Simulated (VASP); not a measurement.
A run of VASP 6.6.1 is set up as follows.

INCAR

```
SYSTEM = Si
  ALGO = Normal
  EDIFF = 1E-6
  ENCUT = 400
  GGA = PS
  GGA_COMPAT = .False.
  ISIF = 2
  ISMEAR = 0
  LASPH = .True.
  LCHARG = .False.
  LREAL = .False.
  LWAVE = .False.
  NBANDS = 48
  NELM = 120
  PREC = Accurate
  SIGMA = 0.05
```

The input KPOINTS:

```
k-points
0
Gamma
  2 2 2
  0 0 0
```

File POSCAR:

```
Si
1.0
    0.0000000000      5.4300000000      5.4300000000
    5.4300000000      0.0000000000      5.4300000000
    5.4300000000      5.4300000000      0.0000000000
Si
17
Direct
    0.0109293738      0.0107407919     -0.0224260589
    0.1276493554      0.1274340700      0.1162313076
   -0.0202681400     -0.0204519337      0.4846506446
    0.1059506446      0.1057718232      0.6108992634
    0.0125364641      0.4990948435      0.0036226519
    0.1488860037      0.6168241252      0.1212779006
    0.0104311234      0.4726524862      0.5153762431
    0.1275256906      0.6110310313      0.6319848066
    0.4993123389      0.0122963168      0.0036112339
    0.6170265193      0.1486799263      0.1212476980
    0.4728441068      0.0102400552      0.5153299263
    0.6112101289      0.1273132597      0.6319736648
    0.5172890424      0.5170767035      0.0215500000
    0.6430196133      0.6427827808      0.1469181400
    0.4991869245      0.4989723757      0.5163600368
    0.6165594843      0.6163731123      0.6533141805
    0.8155627072      0.8153511050      0.3201037753
```

Potentials or basis: VASP PAW PBE potentials, release 64 (Si).

Command:

```console
$ cat potpaw_PBE.64/Si/POTCAR > POTCAR
$ mpirun -np 1 vasp_std > vasp.out
```

Question: What does it give for the band gap on the k mesh?

Answer: 0.02 eV.

Question: What does it give for the largest force?

Answer: 0.031 eV/Å.

Stress tensor (GPa, compression positive):
```
 2.86 -0.43 -0.43
-0.43  2.86 -0.43
-0.43 -0.43  2.84
```

Caveat: the k points lie up to 0.50 Å⁻¹ apart; the PAW data sets were made with another functional, which shifts forces and pressure a little.

The PBEsol single point behind this (17 atoms in its input) needed 2.4 min of wall time on one MPI rank of Intel Xeon 8481C. The host was shared, so the time is rough.
